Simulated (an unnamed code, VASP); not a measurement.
## TaSe2: VASP beside the unnamed code

The input INCAR:

```
  PREC = Accurate
  ENCUT = 400
  EDIFF = 1E-6
  ISMEAR = 0
  SIGMA = 0.04
  LREAL = F
  LASPH = T
  NELM = 120
  ALGO = Normal
  ISIF = 2
  LWAVE = F
  LCHARG = F
  LDIPOL = T
  IDIPOL = 3
  DIPOL = 0.5 0.5 0.630
  GGA = PS
  IVDW = 12
  NBANDS = 18
  GGA_COMPAT = F
  NELMDL = -8
```

Contents of KPOINTS:

```
regular mesh
0
Gamma
  12 12 1
```

The input POSCAR:

```
TaSe2
1.0
    3.4500127842      0.0000000000      0.0000000000
   -1.7250063921      2.9877987146      0.0000000000
    0.0000000000      0.0000000000     25.1800000000
Se Ta
2 1
Direct
    0.3333333333      0.6666666667      0.5643463092
    0.3333333333      0.6666666667      0.6955763932
    0.6666666667      0.3333333333      0.6297811256
```

Input for the unnamed code:

```yaml
crystal:
  lattice:
    - [3.4500127842, 0.0, 0.0]
    - [-1.7250063921, 2.9877987146, 0.0]
    - [0.0, 0.0, 25.18]
  atoms:
    - { symbol: Se, position: [0.3333333333, 0.6666666667, 0.5643463092] }
    - { symbol: Ta, position: [0.6666666667, 0.3333333333, 0.6297811256] }
    - { symbol: Se, position: [0.3333333333, 0.6666666667, 0.6955763932] }
basis:
  ecutwfc: 420
kpoints:
  mp_grid: { grid: [12, 12, 1] }
hamiltonian:
  xc: pbesol
  dispersion: d3bj
  pseudopotentials: { kind: paw, paw: { folder: soft_1 } }
scf:
  occupations: { method: gaussian, width: 0.04 }
  n_extra_bands: 7
  max_iter: 160
output:
  forces: true
  eigenvalues: true
  write_density: true
  write_potential: true
  elf: true
  volumetric_format: npy
efield:
  axis: 3
  dipole_correction: true
```

Alike in both runs: task single point; functional PBEsol; dispersion D3(BJ); k mesh 12 × 12 × 1; occupations gaussian, width 0.04 eV; no spin polarisation.

|  | VASP | unnamed code |
| --- | --- | --- |
| version | VASP 6.6.1 | unnamed code |
| potentials or method | VASP PAW PBE potentials, release 64 (Se, Ta_pv), cutoff 400 eV | scalar-relativistic, plane waves, PAW |
| valence electrons in the cell | 23 | 45 |

The unnamed code gave:

```
gap on the k mesh at the Fermi level (eV) : none
rms of the force components (eV/Å)        : 0.042
```

Problem. Which values does VASP return?

Solution. gap on the k mesh at the Fermi level (eV): none; rms of the force components (eV/Å): 0.055.

VASP's potentials were made for PBE, not for PBEsol, and the unnamed code warns of the same on its side. A gap of «none» marks a metal or a gap that the smearing closes. VASP's potentials hold 23 valence electrons a cell and the unnamed code's 45, so a difference there can come from the potentials and not from the codes. The unnamed code's warnings: xc potential rough in thin density.

Neither program's run includes spin-orbit coupling.

How long it took:

|  | VASP | unnamed code |
| --- | --- | --- |
| wall time | not given | 12 s |
| run on | 1 core | 2 threads |
| processor | Intel Xeon Platinum 8488C (Sapphire Rapids) | Arm Neoverse V1 |
| launch command | `mpirun -np 1 vasp_std > vasp.out` | `dft run input.yaml --threads 2 --pin off --max-ram 5120MiB --backend cpu --events-out ev --progress --plain --runs-dir out` |

Each run was timed once on a host shared with other jobs, which can slow it. A run may also have computed things that aren't shown. The unnamed code was a development build. These times show the scale of the cost.
